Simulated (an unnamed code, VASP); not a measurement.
## GaN: VASP beside the unnamed code

Contents of POSCAR:

```
GaN
1.0
   -0.0183964846      2.1112039021      2.1112039021
    2.1112039021     -0.0183964846      2.1112039021
    2.1112039021      2.1112039021     -0.0183964846
Ga N
1 1
Direct
    0.0000000000      0.0000000000      0.0000000000
    0.5000000000      0.5000000000      0.5000000000
```

File INCAR.step1:

```
SYSTEM = GaN
ALGO = Normal ; EDIFF = 1E-5
ENCUT = 1460 ; GGA = PE
GGA_COMPAT = .FALSE. ; ISMEAR = 0
LASPH = .TRUE. ; LCHARG = .FALSE.
LREAL = .FALSE. ; LWAVE = .TRUE.
NBANDS = 16 ; NELM = 120
PREC = Accurate ; SIGMA = 0.01
```

INCAR.step2

```
SYSTEM = GaN
ALGO = Normal ; EDIFF = 1E-6
ENCUT = 1460 ; GGA_COMPAT = .FALSE.
ISIF = 2 ; ISMEAR = 0
ISTART = 1 ; LASPH = .TRUE.
LCHARG = .FALSE. ; LMIXTAU = .TRUE.
LREAL = .FALSE. ; LWAVE = .FALSE.
METAGGA = R2SCAN ; NBANDS = 16
NELM = 120 ; PREC = Accurate
SIGMA = 0.01
```

File KPOINTS:

```
k-points
0
G
  10 10 10
  0 0 0
```

Input for the unnamed code:

```yaml
crystal:
  lattice:
    - [-0.0183964846, 2.1112039021, 2.1112039021]
    - [2.1112039021, -0.0183964846, 2.1112039021]
    - [2.1112039021, 2.1112039021, -0.0183964846]
  atoms:
    - { symbol: Ga, position: [0.0, 0.0, 0.0] }
    - { symbol: "N", position: [0.5, 0.5, 0.5] }
kpoints:
  mp_grid: { grid: [10, 10, 10] }
  band_path:
    path:
      - [0.0, 0.0, 0.0]
      - [0.5, 0.0, 0.5]
      - [0.625, 0.25, 0.625]
      - [0.375, 0.375, 0.75]
      - [0.5, 0.5, 0.5]
      - [0.5, 0.25, 0.75]
      - [0.0, 0.174479, -0.174479]
      - [0.0, 0.5, 0.5]
    npoints: 1
hamiltonian:
  xc: r2scan
scf:
  occupations: { method: fixed }
  n_extra_bands: 4
output:
  forces: true
  stress: true
  eigenvalues: true
```

Change from the starting cell: epitaxial_111 strain +1.0%.

Alike in both runs: task single point; functional r2SCAN; k mesh 10 × 10 × 10; no spin polarisation.

```csv
,VASP,unnamed code
version,VASP 6.6.1,unnamed code
potentials or method,"VASP PAW PBE potentials, release 64 (Ga_d, N_h)","plane waves, PAW"
plane-wave cutoff (eV),1460,500
occupations,"gaussian, width 0.01 eV",fixed
valence electrons in the cell,18,18
```

|  | VASP | unnamed code | unnamed code less VASP |
| --- | --- | --- | --- |
| gap on the k mesh at the Fermi level (eV) | 1.03 | 1.05 | +0.019 |
| pressure (GPa) | -2.9 | -4.0 | -1.09 |
| traceless stress, the component that is largest in VASP (GPa) | 1.98 | 1.97 | -0.003 |

VASP's potentials were made for PBE, not for r2SCAN.

Run times:

|  | VASP | unnamed code |
| --- | --- | --- |
| wall time | not given | 2.1 s |
| run on | 1 core | 2 threads |
| processor | AMD EPYC 7R13 (Zen 3) | AMD EPYC 7R13 (Zen 3) |
| launch command | `mpirun -np 1 vasp_std > vasp.out` | `dft run input.yaml --threads 2 --pin off --max-ram 29491MiB --backend cpu --events-out ev --progress --plain --runs-dir out` |

Each time is that of a single run on a shared host, so it is rough. A run may also have computed things that aren't shown. The unnamed code was a development build.
